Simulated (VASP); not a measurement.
# C (R-3m) in VASP: settings compared

The runs below take C through single point, with LDA, PBE.

Everything below comes from runs of VASP 6.6.1. Logs are shortened: lines on timing, memory, paths and dates and some standing lists are left out, and cuts for length are marked.

### Step 1. The cell of the first run

It takes space group R-3m (No. 166, trigonal). Conventional cell: a = 2.517 Å, b = 2.517 Å, c = 9.790 Å, α = 90.00°, β = 90.00°, γ = 120.00°. Within 1.9 Å of C (site symmetry 3m) lie 3 C at 1.45 Å.

### Step 2. Single point, LDA (strain +0.025 along x and y, -0.025 along z)

Input file INCAR:

```
PREC = Accurate
ENCUT = 600
EDIFF = 1E-6
ISMEAR = 0
SIGMA = 0.05
LREAL = False
LASPH = True
NELM = 120
ALGO = Normal
ISIF = 2
LWAVE = False
LCHARG = False
GGA = CA
NBANDS = 11
GGA_COMPAT = False
```

Input file KPOINTS:

```
regular mesh
0
Gamma
  12 12 12
```

Input file POSCAR:

```
C
1.0
    1.2587270051      0.7267263753      3.2633355684
   -1.2587270051      0.7267263753      3.2633355684
    0.0000000000     -1.4534527505      3.2633355684
C
2
Direct
    0.1640000000      0.1640000000      0.1640000000
    0.8360000000      0.8360000000      0.8360000000
```

Potentials or basis: VASP PAW LDA potentials, release 64 (C).

Started as:

```
$ cat potpaw_LDA.64/C/POTCAR > POTCAR
$ mpirun -np 1 vasp_std > vasp.out
```

OUTCAR:

```text
PREC = Accurate
   ENCUT = 600
   EDIFF = 1E-6
   ISMEAR = 0
   LREAL = False
   LASPH = True
   NELM = 120
   ISIF = 2
   GGA = CA

 ion  position               nearest neighbor table
   1  0.164  0.164  0.164-   2 1.45   2 1.45   2 1.45
   2  0.836  0.836  0.836-   1 1.45   1 1.45   1 1.45

  LATTYP: Found a trigonal (rhomboedric) cell.
 ALAT       =     3.5723779097
 COS(alpha) =     0.7516990936

  Lattice vectors:

 A1 = (   1.2587270051,   0.7267263753,   3.2633355684)
 A2 = (  -1.2587270051,   0.7267263753,   3.2633355684)
 A3 = (   0.0000000000,  -1.4534527505,   3.2633355684)

Analysis of symmetry for initial positions (statically):
=====================================================================
 Subroutine PRICEL returns:
 Original cell was already a primitive cell.

 Routine SETGRP: Setting up the symmetry group for a
 trigonal (rhombohedral) supercell.

 Subroutine GETGRP returns: Found 12 space group operations
 (whereof 12 operations were pure point group operations)
 out of a pool of 12 trial point group operations.

The static configuration has the point symmetry D_3d.

Analysis of symmetry for dynamics (positions and initial velocities):
=====================================================================
 Subroutine PRICEL returns:
 Original cell was already a primitive cell.

 Routine SETGRP: Setting up the symmetry group for a
 trigonal (rhombohedral) supercell.

 Subroutine GETGRP returns: Found 12 space group operations
 (whereof 12 operations were pure point group operations)
 out of a pool of 12 trial point group operations.

The dynamic configuration has the point symmetry D_3d.

 Subroutine INISYM returns: Found 12 space group operations
 (whereof 12 operations are pure point group operations),
 and found     1 'primitive' translations

----------------------------------------------------------------------------------------

                                     Primitive cell

  volume of cell :      17.9108

  direct lattice vectors                    reciprocal lattice vectors
     1.258727005  0.726726375  3.263335568     0.397226720  0.229338954  0.102144976
    -1.258727005  0.726726375  3.263335568    -0.397226720  0.229338954  0.102144976
     0.000000000 -1.453452750  3.263335568     0.000000000 -0.458677908  0.102144976

  length of vectors
     3.572377910  3.572377910  3.572377910     0.469913842  0.469913842  0.469913842

  position of ions in fractional coordinates (direct lattice)
     0.164000000  0.164000000  0.164000000
     0.836000000  0.836000000  0.836000000

  ion indices of the primitive-cell ions
   primitive index   ion index
                 1           1
                 2           2

----------------------------------------------------------------------------------------

 KPOINTS: regular mesh

Automatic generation of k-mesh.
 Grid dimensions read from file:
 generate k-points for:   12   12   12

 Generating k-lattice:

  Cartesian coordinates                     Fractional coordinates (reciprocal lattice)
     0.033102227  0.019111579  0.008512081     0.083333333  0.000000000 -0.000000000
    -0.033102227  0.019111579  0.008512081     0.000000000  0.083333333 -0.000000000
     0.000000000 -0.038223159  0.008512081    -0.000000000 -0.000000000  0.083333333

  Length of vectors
     0.039159487  0.039159487  0.039159487

  Shift w.r.t. Gamma in fractional coordinates (k-lattice)
     0.000000000  0.000000000  0.000000000

 Subroutine IBZKPT returns following result:
 ===========================================

 Found    189 irreducible k-points:

 Following reciprocal coordinates:
            Coordinates               Weight
  0.000000  0.000000  0.000000      1.000000
  0.083333  0.000000  0.000000      6.000000
  0.166667  0.000000  0.000000      6.000000
  0.250000  0.000000  0.000000      6.000000
  0.333333 -0.000000  0.000000      6.000000
  0.416667 -0.000000  0.000000      6.000000
[... 16 lines left out ...]
  0.500000  0.166667  0.000000     12.000000
 -0.416667  0.166667 -0.000000     12.000000
 [... further k-points ...]
   k-points           NKPTS =    189   k-points in BZ     NKDIM =    189   number of bands    NBANDS=     11
   number of dos      NEDOS =    301   number of ions     NIONS =      2
   total plane-waves  NPLWV =  27000
   dimension x,y,z NGX =    30 NGY =   30 NGZ =   30
   dimension x,y,z NGXF=    60 NGYF=   60 NGZF=   60
   ions per type =               2
   NGX,Y,Z   is equivalent  to a cutoff of  13.96, 13.96, 13.96 a.u.
   NGXF,Y,Z  is equivalent  to a cutoff of  27.92, 27.92, 27.92 a.u.
 SYSTEM =  unknown system
   PREC   = accura    normal or accurate (medium, high low for compatibility)
   ISTART =      0    job   : 0-new  1-cont  2-samecut
   ICHARG =      2    charge: 1-file 2-atom 10-const
   ISPIN  =      1    spin polarized calculation?
   LNONCOLLINEAR =      F non collinear calculations
   LSORBIT =      F    spin-orbit coupling
   LASPH  =      T    aspherical Exc in radial PAW
   ENCUT  =  600.0 eV  44.10 Ry    6.64 a.u.   7.13  7.13  7.13*2*pi/ulx,y,z
   NELM   =    120;   NELMIN=  2; NELMDL= -5     # of ELM steps
   EDIFF  = 0.1E-05   stopping-criterion for ELM
   LREAL  =      F    real-space projection
   EDIFFG = 0.1E-04   stopping-criterion for IOM
   NSW    =      0    number of steps for IOM
   IBRION =     -1    ionic relax: 0-MD 1-quasi-New 2-CG
   NFREE  =      0    steps in history (QN), initial steepest desc. (CG)
   ISIF   =      2    stress and relaxation
   ISYM   =      2    0-nonsym 1-usesym 2-fastsym
   POTIM  = 0.5000    time-step for ionic-motion
   TEBEG  =    0.0;   TEEND  =   0.0 temperature during run
   PSTRESS=    0.0 pullay stress
   NELECT =       8.0000    total number of electrons
   NUPDOWN=      -1.0000    fix difference up-down
   EMIN   =  10.00;   EMAX   =-10.00  energy-range for DOS
   EFERMI =   0.00;   METHOD = LEGACY
   ISMEAR =     0;   SIGMA  =   0.05  broadening in eV -4-tet -1-fermi 0-gaus
   EFERMI_NEDOS =   21; number of points for ismear=-14 and -15
   IALGO  =     38    algorithm
   IMIX   =      4    mixing-type and parameters
     AMIX     =   0.40;   BMIX     =  1.00
     AMIX_MAG =   1.60;   BMIX_MAG =  1.00
  volume/ion in A,a.u.               =       8.96        60.43
  Fermi-wavevector in a.u.,A,eV,Ry     =   1.251410  2.364822 21.307096  1.566027
  Thomas-Fermi vector in A             =   2.385359
   LORBIT       =      0    0 simple, 1 ext, 2 COOP (PROOUT), +10 PAW based schemes
   GGA     = CA    functional components
   LHFCALC =     F    Hartree Fock is set to
   AEXX    =    0.0000 exact exchange contribution
   IVDW    =     0    specifies the selected vdW correction
   LEPSILON=     F    determine dielectric tensor
   LRPA    =     F    only Hartree local field effects (RPA)
 non-spin polarized calculation
 Gauss-broadening in eV      SIGMA  =   0.05
  energy-cutoff  :      600.00
  volume of cell :       17.91
 maximum number of plane-waves:       616
 NGX is ok and might be reduce to    30

 number of electron       8.0000000 magnetization

 Free energy of the ion-electron system (eV)
  ---------------------------------------------------
  ext. energy  EPLUGINS =         0.00000000
  ---------------------------------------------------
  free energy    TOTEN  =       -20.10199078 eV

  energy without entropy =      -20.10199078  energy(sigma->0) =      -20.10199078

 E-fermi :   4.2111     XC(G=0): -10.8019

 val. band max:        3.9572154391   @ k =  -0.3333   0.3333   0.0000
 cond. band min:       4.8634653676   @ k =  -0.3333   0.3333   0.0000
 fundamental gap:      0.9062499286
 Fermi energy:         4.2110766741

 k-point     1 :       0.0000    0.0000    0.0000
  band No.  band energies     occupation
      1     -14.5505      2.00000
      2      -1.4804      2.00000
      3       1.4479      2.00000
      4       1.4479      2.00000
      5       8.7514      0.00000
      6      12.3443      0.00000
      7      12.3443      0.00000
      8      14.9570      0.00000
      9      15.9913      0.00000
     10      26.0665      0.00000
     11      30.1421      0.00000

 k-point     2 :       0.0833    0.0000    0.0000
  band No.  band energies     occupation
      1     -14.3885      2.00000
      2      -1.3280      2.00000
      3       0.8276      2.00000
      4       1.1342      2.00000
      5       8.9762      0.00000
      6      12.4062      0.00000
      7      12.9886      0.00000
      8      14.4523      0.00000
      9      16.2889      0.00000
     10      26.5488      0.00000
     11      28.2535      0.00000

 k-point     3 :       0.1667    0.0000    0.0000
  band No.  band energies     occupation
      1     -13.9045      2.00000
      2      -0.9019      2.00000
      3      -0.7075      2.00000
      4       0.3971      2.00000
      5       9.6246      0.00000
      6      12.3280      0.00000
      7      13.1616      0.00000
      8      14.6957      0.00000
      9      17.2262      0.00000
     10      25.4685      0.00000
     11      27.3562      0.00000

 k-point     4 :       0.2500    0.0000    0.0000
  band No.  band energies     occupation
      1     -13.1057      2.00000
      2      -2.7583      2.00000
      3      -0.4247      2.00000
      4      -0.1147      2.00000
      5      10.2827      0.00000
      6      11.6582      0.00000
      7      12.1960      0.00000
      8      17.0449      0.00000
      9      18.4955      0.00000
     10      23.3666      0.00000
     11      25.7643      0.00000
[... 239 lines left out ...]
 k-point    22 :       0.4167    0.1667    0.0000
  band No.  band energies     occupation
      1     -11.4831      2.00000
      2      -4.7811      2.00000
      3      -2.7069      2.00000
      4       0.9049      2.00000
      5       8.5457      0.00000
      6      13.7554      0.00000
      7      14.3488      0.00000
      8      16.3881      0.00000
      9      19.1674      0.00000
     10      22.6380      0.00000
     11      25.4010      0.00000

 k-point    23 :       0.5000    0.1667    0.0000
  band No.  band energies     occupation
      1     -10.1389      2.00000
      2      -6.6399      2.00000
      3      -3.2484      2.00000
      4       2.1141      2.00000
      5       6.9755      0.00000
      6      14.0635      0.00000
      7      15.0921      0.00000
      8      17.1721      0.00000
      9      19.0411      0.00000
     10      22.3320      0.00000
     11      25.8390      0.00000

 k-point    24 :      -0.4167    0.1667   -0.0000
  band No.  band energies     occupation
      1      -9.0163      2.00000
      2      -7.9577      2.00000
      3      -3.4270      2.00000
      4       3.1425      2.00000
      5       5.8881      0.00000
      6      13.9870      0.00000
      7      15.5174      0.00000
      8      16.4274      0.00000
      9      19.5845      0.00000
     10      22.7424      0.00000
     11      26.2615      0.00000

 [... further k-points ...]

------------------------ aborting loop because EDIFF is reached ----------------------------------------

  FORCE on cell =-STRESS in cart. coord.  units (eV):
  Direction    XX          YY          ZZ          XY          YZ          ZX
  --------------------------------------------------------------------------------------
  -------------------------------------------------------------------------------------
  Total       -3.7551212     -3.7551212     -0.0368697      0.0000000     -0.0000000      0.0000000
  in kB     -335.9070266   -335.9070266     -3.2981064      0.0000000     -0.0000000      0.0000000
  external PRESSURE =    -225.0373865 kB  Pullay stress =       0.0000000 kB

 VOLUME and BASIS-vectors are now :
 -----------------------------------------------------------------------------
  energy-cutoff  :      600.00
  volume of cell :       17.91
      direct lattice vectors                 reciprocal lattice vectors
     1.258727005  0.726726375  3.263335568     0.397226720  0.229338954  0.102144976
    -1.258727005  0.726726375  3.263335568    -0.397226720  0.229338954  0.102144976
     0.000000000 -1.453452750  3.263335568     0.000000000 -0.458677908  0.102144976

 POSITION                                       TOTAL-FORCE (eV/Angst)
 -----------------------------------------------------------------------------------
      0.00000      0.00000      1.60556         0.000000      0.000000      0.852297
      0.00000      0.00000      8.18445         0.000000     -0.000000     -0.852297
 -----------------------------------------------------------------------------------
    total drift:                                0.000000     -0.000000      0.000000

  FREE ENERGIE OF THE ION-ELECTRON SYSTEM (eV)
  ---------------------------------------------------
  free  energy   TOTEN  =       -20.1019907791 eV

  energy  without entropy=      -20.1019907791  energy(sigma->0) =      -20.10199078
```

Run time: 98 s. Hardware: 1 thread of Intel Xeon (Emerald Rapids), shared host; peak memory 0.16 GiB.

What came out:

```yaml
Free_energy: -20.1020 eV
Pressure: -22.5 GPa
Largest_force: 0.852 eV/Å
```

Forces on the atoms (eV/Å):
```
C    0.000  0.000  0.852
C    0.000  0.000 -0.852
```

Caveat: the cell differs from its parent crystal (strain +0.025 along x and y, -0.025 along z); the stress differs along the axes, from -34 to -0 GPa.

### Step 3. Single point, PBE

This run uses another cell than the first one, of 8.73 Å³/atom.

Input file INCAR:

```
SYSTEM = C
PREC = Accurate ; ENCUT = 600
EDIFF = 1E-6 ; ISMEAR = 0
SIGMA = 0.05 ; LREAL = .False.
LASPH = .True. ; NELM = 120
ALGO = Normal ; ISIF = 2
LWAVE = .False. ; LCHARG = .False.
GGA = PE ; NBANDS = 11
GGA_COMPAT = .False.
```

Input file KPOINTS:

```
regular mesh
0
Gamma
  12 12 12
  0 0 0
```

Input file POSCAR:

```
C
1.0
    1.1973256878      0.6912763082      3.5143613814
   -1.1973256878      0.6912763082      3.5143613814
    0.0000000000     -1.3825526163      3.5143613814
C
2
Direct
    0.1640000000      0.1640000000      0.1640000000
    0.8360000000      0.8360000000      0.8360000000
```

Potentials or basis: VASP PAW PBE potentials, release 64 (C).

Started as:

```
$ cat potpaw_PBE.64/C/POTCAR > POTCAR
$ mpirun -np 1 vasp_std > vasp.out
```

Wall time 97 s (1 thread of Intel Xeon 8481C, shared host); peak memory 0.18 GiB.

The run converged. Its results:

```
Free energy   : -18.2861 eV
Pressure      : 26.7 GPa
Largest force : 0.893 eV/Å
```

Forces in eV/Å, atoms in the order of the input:
```
C    0.000  0.000  0.893
C    0.000  0.000 -0.893
```

Stress tensor (GPa, compression positive):
```
39.55  0.00  0.00
 0.00 39.55  0.00
 0.00  0.00  0.85
```

Caveat: the stress differs along the axes, from 1 to 40 GPa; this functional lacks dispersion, which binds layers or chains, so the pressure and a relaxed spacing across them are unreliable.
